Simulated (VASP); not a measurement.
# Hf2Si (C2/c) in VASP: single point with PBEsol

Aim: the single point of Hf2Si with PBEsol.

Everything below comes from runs of VASP 6.6.1. Logs are shortened: lines on timing, memory, paths and dates and some standing lists are left out, and cuts for length are marked.

## Step 1: The cell of the first run

It takes space group C2/c (No. 15, monoclinic). Conventional cell: a = 8.217 Å, b = 6.511 Å, c = 5.144 Å, α = 90.00°, β = 127.61°, γ = 90.00°. Within 3.6 Å of Hf (site symmetry 1) lie 4 Si at 2.75 to 2.79 Å and 11 Hf at 2.89 to 3.47 Å. Within 3.4 Å of Si (site symmetry 2) lie 2 Si at 2.57 Å and 8 Hf at 2.75 to 2.79 Å.

## Step 2: Single point, PBEsol (shear of c along a, cell held: +2.0 %, then relaxed in part)

Input file INCAR:

```
ALGO = Fast ; EDIFF = 1E-7
ENCUT = 520 ; GGA = PS
ISIF = 2 ; ISMEAR = 0
LASPH = T ; LCHARG = T
LELF = T ; LREAL = F
LVHAR = T ; LWAVE = F
NBANDS = 60 ; NELM = 80
PREC = Accurate ; SIGMA = 0.1
```

Input file KPOINTS:

```
k-points
0
Gamma
  6 6 8
```

Input file POSCAR:

```
Hf2Si
1.0
    6.5106518753      0.0000000000      0.0000000000
    0.0000000000      6.5106518753      0.0000000000
    0.1028643053      0.0000000000      5.1432152662
Hf Si
8 4
Direct
    0.1567419691      0.3432673693      0.0016528743
    0.8432580309      0.3432673693      0.4983471257
    0.8432580309      0.6567326307     -0.0016528743
    0.1567419691      0.6567326307      0.5016528743
    0.6567419691      0.8432673693      0.5016528743
    0.3432580309      0.8432673693     -0.0016528743
    0.3432580309      0.1567326307      0.4983471257
    0.6567419691      0.1567326307      0.0016528743
    0.0000000000     -0.0005679057      0.2500000000
    0.0000000000      0.0005679057      0.7500000000
    0.5000000000      0.4994320943      0.7500000000
    0.5000000000      0.5005679057      0.2500000000
```

Potentials or basis: VASP PAW PBE potentials, release 64 (Hf_pv, Si).

Command:

```
$ cat potpaw_PBE.64/Hf_pv/POTCAR potpaw_PBE.64/Si/POTCAR > POTCAR
$ mpirun -np 1 vasp_std > vasp.out
```

OUTCAR:

```text
EDIFF = 1E-7
   ENCUT = 520
   GGA = PS
   ISIF = 2
   ISMEAR = 0
   LASPH = T
   LREAL = F
   NELM = 80
   PREC = Accurate

 ion  position               nearest neighbor table
   1  0.157  0.343  0.002-  11 2.75   9 2.76  10 2.78  12 2.79   3 2.89   7 3.09   7 3.10   2 3.24
                             4 3.28   4 3.28   2 3.33   6 3.47   6 3.47   8 3.47   8 3.47
   2  0.843  0.343  0.498-  11 2.75   9 2.76  10 2.78  12 2.79   4 2.89   8 3.09   8 3.10   1 3.24
                             3 3.28   3 3.28   1 3.33   5 3.47   5 3.47   7 3.47   7 3.47
   3  0.843  0.657  0.998-  12 2.75  10 2.76   9 2.78  11 2.79   1 2.89   5 3.09   5 3.10   4 3.24
                             2 3.28   2 3.28   4 3.33   8 3.47   8 3.47   6 3.47   6 3.47
   4  0.157  0.657  0.502-  12 2.75  10 2.76   9 2.78  11 2.79   2 2.89   6 3.09   6 3.10   3 3.24
                             1 3.28   1 3.28   3 3.33   7 3.47   7 3.47   5 3.47   5 3.47
   5  0.657  0.843  0.502-   9 2.75  11 2.76  12 2.78  10 2.79   7 2.89   3 3.09   3 3.10   6 3.24
                             8 3.28   8 3.28   6 3.33   2 3.47   2 3.47   4 3.47   4 3.47
   6  0.343  0.843  0.998-   9 2.75  11 2.76  12 2.78  10 2.79   8 2.89   4 3.09   4 3.10   5 3.24
                             7 3.28   7 3.28   5 3.33   1 3.47   1 3.47   3 3.47   3 3.47
   7  0.343  0.157  0.498-  10 2.75  12 2.76  11 2.78   9 2.79   5 2.89   1 3.09   1 3.10   8 3.24
                             6 3.28   6 3.28   8 3.33   4 3.47   4 3.47   2 3.47   2 3.47
   8  0.657  0.157  0.002-  10 2.75  12 2.76  11 2.78   9 2.79   6 2.89   2 3.09   2 3.10   7 3.24
                             5 3.28   5 3.28   7 3.33   3 3.47   3 3.47   1 3.47   1 3.47
   9  0.000  0.999  0.250-  10 2.57  10 2.57   5 2.75   6 2.75   1 2.76   2 2.76   3 2.78   4 2.78
                             7 2.79   8 2.79
  10  0.000  0.001  0.750-   9 2.57   9 2.57   7 2.75   8 2.75   3 2.76   4 2.76   1 2.78   2 2.78
                             5 2.79   6 2.79
  11  0.500  0.499  0.750-  12 2.57  12 2.57   1 2.75   2 2.75   5 2.76   6 2.76   7 2.78   8 2.78
                             3 2.79   4 2.79
  12  0.500  0.501  0.250-  11 2.57  11 2.57   3 2.75   4 2.75   7 2.76   8 2.76   5 2.78   6 2.78
                             1 2.79   2 2.79

  LATTYP: Found a simple monoclinic cell.
 ALAT       =     5.1442438064
 B/A-ratio  =     1.2656188393
 C/A-ratio  =     1.2656188393
 COS(beta)  =    -0.0199960012

  Lattice vectors:

 A1 = (   0.1028643053,   0.0000000000,   5.1432152662)
 A2 = (   0.0000000000,   6.5106518753,   0.0000000000)
 A3 = (  -6.5106518753,   0.0000000000,   0.0000000000)

Analysis of symmetry for initial positions (statically):
=====================================================================
 Subroutine PRICEL returns following result:

  LATTYP: Found a base centered monoclinic cell.
 ALAT       =     8.2165932610
 B/A-ratio  =     0.7923785039
 C/A-ratio  =     0.6260798902
 COS(beta)  =    -0.6102354887

  Lattice vectors:

 A1 = (   3.2038937850,  -3.2553259376,  -2.5716076331)
 A2 = (   3.2038937850,   3.2553259377,  -2.5716076331)
 A3 = (   0.1028643053,   0.0000000000,   5.1432152662)

   2 primitive cells build up your supercell.

 Routine SETGRP: Setting up the symmetry group for a
 simple monoclinic supercell.

 Subroutine GETGRP returns: Found  4 space group operations
 (whereof  2 operations were pure point group operations)
 out of a pool of  4 trial point group operations.

The static configuration has the point symmetry S_2 .
 The point group associated with its full space group is C_2h.

Analysis of symmetry for dynamics (positions and initial velocities):
=====================================================================
 Subroutine PRICEL returns following result:

  LATTYP: Found a base centered monoclinic cell.
 ALAT       =     8.2165932610
 B/A-ratio  =     0.7923785039
 C/A-ratio  =     0.6260798902
 COS(beta)  =    -0.6102354887

  Lattice vectors:

 A1 = (   3.2038937850,  -3.2553259376,  -2.5716076331)
 A2 = (   3.2038937850,   3.2553259377,  -2.5716076331)
 A3 = (   0.1028643053,   0.0000000000,   5.1432152662)

   2 primitive cells build up your supercell.

 Routine SETGRP: Setting up the symmetry group for a
 simple monoclinic supercell.

 Subroutine GETGRP returns: Found  4 space group operations
 (whereof  2 operations were pure point group operations)
[... 41 lines left out ...]

 KPOINTS: k-points

Automatic generation of k-mesh.
 Grid dimensions read from file:
 generate k-points for:    6    6    8

 Generating k-lattice:

  Cartesian coordinates                     Fractional coordinates (reciprocal lattice)
     0.025599075  0.000000000 -0.000511982     0.166666667  0.000000000  0.000000000
     0.000000000  0.025599075  0.000000000     0.000000000  0.166666667  0.000000000
     0.000000000  0.000000000  0.024303863     0.000000000  0.000000000  0.125000000

  Length of vectors
     0.025604194  0.025599075  0.024303863

  Shift w.r.t. Gamma in fractional coordinates (k-lattice)
     0.000000000  0.000000000  0.000000000

 Subroutine IBZKPT returns following result:
 ===========================================

 Found    104 irreducible k-points:

 Following reciprocal coordinates:
            Coordinates               Weight
  0.000000  0.000000  0.000000      1.000000
  0.166667  0.000000 -0.000000      2.000000
  0.333333  0.000000 -0.000000      2.000000
  0.500000  0.000000 -0.000000      1.000000
  0.000000  0.166667  0.000000      2.000000
  0.166667  0.166667 -0.000000      4.000000
[... 16 lines left out ...]
  0.000000  0.166667  0.125000      4.000000
  0.166667  0.166667  0.125000      4.000000
 [... further k-points ...]
   k-points           NKPTS =    104   k-points in BZ     NKDIM =    104   number of bands    NBANDS=     60
   number of dos      NEDOS =    301   number of ions     NIONS =     12
   total plane-waves  NPLWV =  92160
   dimension x,y,z NGX =    48 NGY =   48 NGZ =   40
   dimension x,y,z NGXF=    96 NGYF=   96 NGZF=   80
   ions per type =               8   4
   NGX,Y,Z   is equivalent  to a cutoff of  12.26, 12.26, 12.93 a.u.
   NGXF,Y,Z  is equivalent  to a cutoff of  24.51, 24.51, 25.85 a.u.
 SYSTEM =  unknown system
   PREC   = accura    normal or accurate (medium, high low for compatibility)
   ISTART =      0    job   : 0-new  1-cont  2-samecut
   ICHARG =      2    charge: 1-file 2-atom 10-const
   ISPIN  =      1    spin polarized calculation?
   LNONCOLLINEAR =      F non collinear calculations
   LSORBIT =      F    spin-orbit coupling
   LASPH  =      T    aspherical Exc in radial PAW
   ENCUT  =  520.0 eV  38.22 Ry    6.18 a.u.  12.11 12.11  9.56*2*pi/ulx,y,z
   NELM   =     80;   NELMIN=  2; NELMDL= -5     # of ELM steps
   EDIFF  = 0.1E-06   stopping-criterion for ELM
   LREAL  =      F    real-space projection
   EDIFFG = 0.1E-05   stopping-criterion for IOM
   NSW    =      0    number of steps for IOM
   IBRION =     -1    ionic relax: 0-MD 1-quasi-New 2-CG
   NFREE  =      0    steps in history (QN), initial steepest desc. (CG)
   ISIF   =      2    stress and relaxation
   ISYM   =      2    0-nonsym 1-usesym 2-fastsym
   POTIM  = 0.5000    time-step for ionic-motion
   TEBEG  =    0.0;   TEEND  =   0.0 temperature during run
   PSTRESS=    0.0 pullay stress
   NELECT =      96.0000    total number of electrons
   NUPDOWN=      -1.0000    fix difference up-down
   EMIN   =  10.00;   EMAX   =-10.00  energy-range for DOS
   EFERMI =   0.00;   METHOD = LEGACY
   ISMEAR =     0;   SIGMA  =   0.10  broadening in eV -4-tet -1-fermi 0-gaus
   EFERMI_NEDOS =   21; number of points for ismear=-14 and -15
   IALGO  =     68    algorithm
   IMIX   =      4    mixing-type and parameters
     AMIX     =   0.40;   BMIX     =  1.00
     AMIX_MAG =   1.60;   BMIX_MAG =  1.00
  volume/ion in A,a.u.               =      18.17       122.60
  Fermi-wavevector in a.u.,A,eV,Ry     =   1.245482  2.353619 21.105694  1.551225
  Thomas-Fermi vector in A             =   2.379702
   LORBIT       =      0    0 simple, 1 ext, 2 COOP (PROOUT), +10 PAW based schemes
   GGA     = PS    functional components
   LHFCALC =     F    Hartree Fock is set to
   AEXX    =    0.0000 exact exchange contribution
   IVDW    =     0    specifies the selected vdW correction
   LEPSILON=     F    determine dielectric tensor
   LRPA    =     F    only Hartree local field effects (RPA)
 non-spin polarized calculation
 RMM-DIIS sequential band-by-band and
 Gauss-broadening in eV      SIGMA  =   0.10
  energy-cutoff  :      520.00
  volume of cell :      218.01
 maximum number of plane-waves:      5894
   NGX = 25   NGY = 25   NGZ = 19

 number of electron      96.0000032 magnetization

 Free energy of the ion-electron system (eV)
  ---------------------------------------------------
  ext. energy  EPLUGINS =         0.00000000
  ---------------------------------------------------
  free energy    TOTEN  =      -116.57054906 eV

  energy without entropy =     -116.54255996  energy(sigma->0) =     -116.55655451

 E-fermi :   6.1003     XC(G=0): -11.7249

 val. band max:        6.0973907563   @ k =   0.0000   0.0000   0.5000
 cond. band min:       6.1175645281   @ k =   0.5000   0.3333   0.3750
 fundamental gap:      0.0201737718
 Fermi energy:         6.1002713375

 k-point     1 :       0.0000    0.0000    0.0000
  band No.  band energies     occupation
      1     -24.2035      2.00000
      2     -24.1252      2.00000
      3     -24.1213      2.00000
      4     -24.1096      2.00000
      5     -24.0752      2.00000
      6     -23.9896      2.00000
[... 1501 lines left out ...]
     59       8.8825      0.00000
     60       9.0559      0.00000

 [... further k-points ...]
[... 5 lines left out ...]
  --------------------------------------------------------------------------------------
  -------------------------------------------------------------------------------------
  Total       -0.1201387     -0.1322165     -0.2050309      0.0000000      0.0000000     -3.4451436
  in kB       -0.8828964     -0.9716559     -1.5067676      0.0000000      0.0000000    -25.3182836
  external PRESSURE =      -1.1204399 kB  Pullay stress =       0.0000000 kB

 VOLUME and BASIS-vectors are now :
 -----------------------------------------------------------------------------
  energy-cutoff  :      520.00
  volume of cell :      218.01
      direct lattice vectors                 reciprocal lattice vectors
     6.510651875  0.000000000  0.000000000     0.153594451  0.000000000 -0.003071889
     0.000000000  6.510651875  0.000000000     0.000000000  0.153594451  0.000000000
     0.102864305  0.000000000  5.143215266     0.000000000  0.000000000  0.194430905

 POSITION                                       TOTAL-FORCE (eV/Angst)
 -----------------------------------------------------------------------------------
      1.02066      2.23489      0.00850        -0.007044      0.007135     -0.000043
      5.54142      2.23489      2.56311         0.007044      0.007135      0.000043
      5.59285      4.27576      5.13471         0.007044     -0.007135      0.000043
      1.07209      4.27576      2.58011        -0.007044     -0.007135     -0.000043
      4.32742      5.49022      2.58011        -0.007044      0.007135     -0.000043
      2.33753      5.49022      5.13471         0.007044      0.007135      0.000043
      2.28610      1.02043      2.56311         0.007044     -0.007135      0.000043
      4.27599      1.02043      0.00850        -0.007044     -0.007135     -0.000043
      0.02572      6.50695      1.28580         0.000000     -0.001423      0.000000
      0.07715      0.00370      3.85741         0.000000      0.001423      0.000000
      3.33247      3.25163      3.85741         0.000000     -0.001423      0.000000
      3.28104      3.25902      1.28580         0.000000      0.001423      0.000000
 -----------------------------------------------------------------------------------
    total drift:                               -0.000000      0.000000     -0.000000

  FREE ENERGIE OF THE ION-ELECTRON SYSTEM (eV)
  ---------------------------------------------------
  free  energy   TOTEN  =      -116.5705490643 eV

  energy  without entropy=     -116.5425599616  energy(sigma->0) =     -116.55655451
```

It took 17 min on 1 thread of Intel Xeon 6975P-C (Granite Rapids), shared host; peak memory 0.97 GiB.

What came out:

| Quantity | Value |
| --- | --- |
| Free energy | -116.5705 eV |
| Pressure | -0.1 GPa |
| Largest force | 0.010 eV/Å |
| Band gap on the k mesh | zero (bands 48 and 49 overlap by 0.77 eV) |

Forces in eV/Å, atoms in the order of the input:
```
Hf  -0.007  0.007  0.000
Hf   0.007  0.007  0.000
Hf   0.007 -0.007  0.000
Hf  -0.007 -0.007  0.000
Hf  -0.007  0.007  0.000
Hf   0.007  0.007  0.000
Hf   0.007 -0.007  0.000
Hf  -0.007 -0.007  0.000
Si   0.000 -0.001  0.000
Si   0.000  0.001  0.000
Si   0.000 -0.001  0.000
Si   0.000  0.001  0.000
```

Levels at points of the mesh, in eV from the Fermi level:
| k point | band 45 | band 46 | band 47 | band 48 | band 49 | band 50 | band 51 | band 52 |
| --- | --- | --- | --- | --- | --- | --- | --- | --- |
| (0.00, 0.00, 0.00) | -0.89 | -0.44 | 0.02 | 0.29 | 0.37 | 0.41 | 1.33 | 1.43 |
| (0.50, 0.00, 0.00) | -0.95 | -0.95 | -0.74 | -0.74 | 0.93 | 0.93 | 1.09 | 1.09 |
| (0.00, 0.50, 0.00) | -0.94 | -0.94 | -0.74 | -0.74 | 0.94 | 0.94 | 1.07 | 1.07 |
| (0.50, 0.50, 0.00) | -0.64 | -0.64 | -0.41 | -0.41 | 1.30 | 1.30 | 1.34 | 1.34 |
| (0.00, 0.00, 0.50) | -0.06 | -0.06 | -0.05 | -0.05 | 0.00 | 0.00 | 0.58 | 0.58 |
| (0.50, 0.00, 0.50) | -0.53 | -0.53 | -0.53 | -0.53 | 0.20 | 0.20 | 0.23 | 0.23 |
| (0.00, 0.50, 0.50) | -0.57 | -0.57 | -0.50 | -0.50 | 0.21 | 0.21 | 0.21 | 0.21 |
| (0.50, 0.50, 0.50) | -0.64 | -0.64 | -0.64 | -0.64 | 0.26 | 0.26 | 0.26 | 0.26 |

Caveat: the cell differs from its parent crystal (shear of c along a, cell held: +2.0 %, then relaxed in part); the PAW data sets were made with another functional, which shifts forces and pressure a little; spin-orbit coupling is left out, which moves the levels of the heavy elements.

The gap in the log of VASP goes by the Fermi energy; the results here count the filled bands.